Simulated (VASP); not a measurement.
Here is a VASP 6.6.1 calculation.

The input INCAR:

```
  PREC = Accurate
  ENCUT = 520
  EDIFF = 1E-7
  ISMEAR = 1
  SIGMA = 0.3
  LREAL = False
  LASPH = True
  NELM = 120
  ALGO = Normal
  ISIF = 2
  LWAVE = False
  LCHARG = False
  GGA = RE
  IBRION = 2
  NSW = 80
  EDIFFG = -0.01
  ISYM = -1
  GGA_COMPAT = False
  NELMIN = 4
  KPAR = 1
```

The input KPOINTS:

```
explicit points
300
Reciprocal
  0.05000000   0.05000000   0.08333333 2
  0.05000000   0.05000000   0.25000000 2
  0.05000000   0.05000000   0.41666667 2
  0.05000000   0.05000000   0.58333333 2
  0.05000000   0.05000000   0.75000000 2
  0.05000000   0.05000000   0.91666667 2
[... 292 lines left out ...]
  0.45000000   0.95000000   0.75000000 2
  0.45000000   0.95000000   0.91666667 2
```

The input POSCAR:

```
SiC
1.0
    3.0760000000      0.0000000000      0.0000000000
   -1.5380000000      2.6638941400      0.0000000000
    0.0000000000      0.0000000000      5.0480000000
Si C
2 2
Direct
    0.3333333340      0.6666666679      0.0000000000
    0.6666666660      0.3333333321      0.5000000000
    0.3333333340      0.6666666679      0.3850000000
    0.6666666660      0.3333333321      0.8850000000
```

Potentials or basis: VASP PAW PBE potentials, release 64 (Si, C).

The run is started by

```console
$ cat potpaw_PBE.64/Si/POTCAR potpaw_PBE.64/C/POTCAR > POTCAR
$ mpirun -np 4 vasp_std > vasp.out
```

Problem. What does it give for the band gap on the k mesh?

Solution. 2.54 eV (least direct gap 4.11 eV).

Problem. Estimate the energy gained by relaxing.

Solution. 9.1 meV/atom.

Final structure:
```
Si C
1.0
     3.07600    0.00000    0.00000
    -1.53800    2.66389    0.00000
     0.00000    0.00000    5.04800
Si C
2 2
Direct
  0.33334 0.66666 0.00462
  0.66666 0.33334 0.50462
  0.33334 0.66666 0.38038
  0.66667 0.33334 0.88038
```

Caveat: a shifted mesh leaves out Γ, where band edges can lie. A k mesh can miss the band edges.

Time and hardware: the revPBE relaxation behind this (4 atoms in its input) took 71 s of wall time on 4 MPI ranks of Intel Xeon Platinum 8488C (Sapphire Rapids). The host was shared, so the time is rough.
